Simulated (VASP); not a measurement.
Here is a VASP 6.6.1 calculation.

The input INCAR:

```
SYSTEM = K3Ba
PREC = Accurate ; ENCUT = 500
EDIFF = 1E-6 ; ISMEAR = -1
SIGMA = 0.1 ; LREAL = .FALSE.
LASPH = .TRUE. ; NELM = 120
ALGO = Normal ; ISIF = 2
LWAVE = .FALSE. ; LCHARG = .FALSE.
NBANDS = 26 ; GGA_COMPAT = .FALSE.
```

KPOINTS

```
Automatic mesh
0
G
  4 4 4
  0 0 0
```

The input POSCAR:

```
K3Ba
1.0
    6.2853384913      0.0000000000      0.0000000000
    0.0000000000      6.2853384913      0.0000000000
    0.0000000000      0.0000000000      6.2853384913
Ba K
1 3
Direct
    0.0000000000      0.0000000000      0.0000000000
    0.0000000000      0.5000000000      0.5000000000
    0.5000000000      0.0000000000      0.5000000000
    0.5000000000      0.5000000000      0.0000000000
```

Potentials or basis: VASP PAW LDA potentials, release 64 (Ba_sv, K_sv).

Run with:

```sh
$ cat potpaw_LDA.64/Ba_sv/POTCAR potpaw_LDA.64/K_sv/POTCAR > POTCAR
$ mpirun -np 1 vasp_std > vasp.out
```

(1) Predict the pressure.

(2) Predict the band gap on the k mesh.

Results:

(1) 0.0 GPa.

(2) zero (an odd number of electrons rules out a gap without spin polarisation).

Caveat: spin-orbit coupling is left out, which moves the levels of the heavy elements.

Run time: the LDA single point behind this (4 atoms in its input) took 81 s of wall time on one MPI rank of Intel Xeon 8481C. The host was shared, so the time is rough.
